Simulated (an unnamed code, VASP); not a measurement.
**One calculation of W, two programs**

File POSCAR:

```
W
1.0
    0.0000000000      2.0567135898      2.0567135898
    2.0567135898      0.0000000000      2.0567135898
    2.0567135898      2.0567135898      0.0000000000
W
1
Direct
    0.0000000000      0.0000000000      0.0000000000
```

Contents of INCAR.step1:

```
SYSTEM = W
PREC = Accurate ; ENCUT = 440
ISMEAR = -1 ; SIGMA = 0.05
LREAL = .FALSE. ; LASPH = .TRUE.
NELM = 120 ; NBANDS = 13
GGA = PE ; ALGO = Normal
EDIFF = 1E-5 ; LWAVE = .TRUE.
LCHARG = .FALSE. ; GGA_COMPAT = .FALSE.
```

The input INCAR.step2:

```
SYSTEM = W
PREC = Accurate ; ENCUT = 440
EDIFF = 1E-8 ; ISMEAR = -1
SIGMA = 0.05 ; LREAL = .FALSE.
LASPH = .TRUE. ; NELM = 120
ALGO = Normal ; ISIF = 2
LWAVE = .FALSE. ; LCHARG = .FALSE.
METAGGA = R2SCAN ; LMIXTAU = .TRUE.
LEFG = .TRUE. ; NBANDS = 13
ISTART = 1 ; GGA_COMPAT = .FALSE.
```

The input KPOINTS:

```
regular mesh
0
G
  14 14 14
  0 0 0
```

Input for the unnamed code:

```yaml
crystal:
  lattice:
    - [0.0, 2.0567135898, 2.0567135898]
    - [2.0567135898, 0.0, 2.0567135898]
    - [2.0567135898, 2.0567135898, 0.0]
  atoms:
    - { symbol: W, position: [0.0, 0.0, 0.0] }
kpoints:
  mp_grid: { grid: [14, 14, 14] }
scf:
  occupations: { method: fermi_dirac, width: 0.05 }
hamiltonian:
  xc: r2scan
  pseudopotentials: { kind: paw }
output:
  forces: true
  stress: true
  eigenvalues: true
  efg: { contact_densities: true }
```

Change from the starting cell: functional r2scan, volume scaled by 1.04, PAW files.

Alike in both runs: task electric field gradients; functional r2SCAN; k mesh 14 × 14 × 14; occupations fermi-dirac, width 0.05 eV; no spin polarisation.

```csv
,VASP,unnamed code
version,VASP 6.6.1,unnamed code
potentials or method,"VASP PAW PBE potentials, release 64 (W_sv)","PAW with the unnamed code's default frozen-core files, scalar-relativistic"
plane-wave cutoff (eV),440,500
valence electrons in the cell,14,14
```

```csv
,VASP,unnamed code,unnamed code less VASP
pressure (GPa),-17.5,-18.3,-0.83
```

VASP's potentials were made for PBE, not for r2SCAN. The functional is the same, so the differences come from potentials, cutoffs and numerics.

Neither program's run includes spin-orbit coupling.

How long it took:

- unnamed code: 5.1 s of wall time on 1 thread of an Arm Neoverse V1, started by `dft run input.yaml --threads 1 --pin off --max-ram 2048MiB --backend cpu --events-out ev --progress --plain --runs-dir out`.

Each time is that of a single run on a host shared with other jobs, which can slow it. A run may also have computed things that aren't shown. The unnamed code was a development build. These times show the scale of the cost.
